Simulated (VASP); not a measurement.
Runs of VASP 6.6.1 on ReS. The structure is that of space group P6_3/mmc (No. 194), or close to it. The cells are those of the table. 

| cell | gap on the mesh (eV) | pressure (GPa) | moment (μB) |
| --- | --- | --- | --- |
| a = 3.502, b = 3.502, c = 5.336 Å, angles 90.0, 90.0, 120.0°, 4 atoms | none | 6.9 | 0.00 |
| a = 3.597, b = 3.597, c = 5.262 Å, angles 90.0, 90.0, 120.0°, 4 atoms | none | -1.2 | 0.00 |
| a = 3.467, b = 3.467, c = 5.333 Å, angles 90.0, 90.0, 120.0°, 4 atoms | none | (a) | 0.00 |
| a = 3.633, b = 3.633, c = 5.261 Å, angles 90.0, 90.0, 120.0°, 4 atoms | none | -5.1 | 0.00 |

Alike in all rows: task single point; level PBEsol; potentials or basis VASP PAW PBE potentials, release 64 (Re, S); spin collinear; k mesh 10 × 10 × 6; cutoff (eV) 520; smearing gaussian 0.05 eV.

Task: Estimate the missing entries.

Result: (a) 12.4.

Caveats: the PAW data sets were made with another functional, which shifts forces and pressure a little; spin-orbit coupling is left out, which moves the levels of the heavy elements; the cell stands under pressure (at least some runs); the cell stands under tension (at least some runs).

A k mesh can miss the band edges, and the runs leave out spin-orbit coupling on Re.

A gap of «none» marks levels without a gap at the run's occupations.

Timing: 4 timed runs behind this (PBEsol single point; inputs of 4 atoms) took 1.8 to 2.1 min of wall time each, on one MPI rank of Intel Xeon Platinum 8488C (Sapphire Rapids). Launch command: `mpirun -np 1 vasp_std > vasp.out`. The hosts were shared with other jobs.
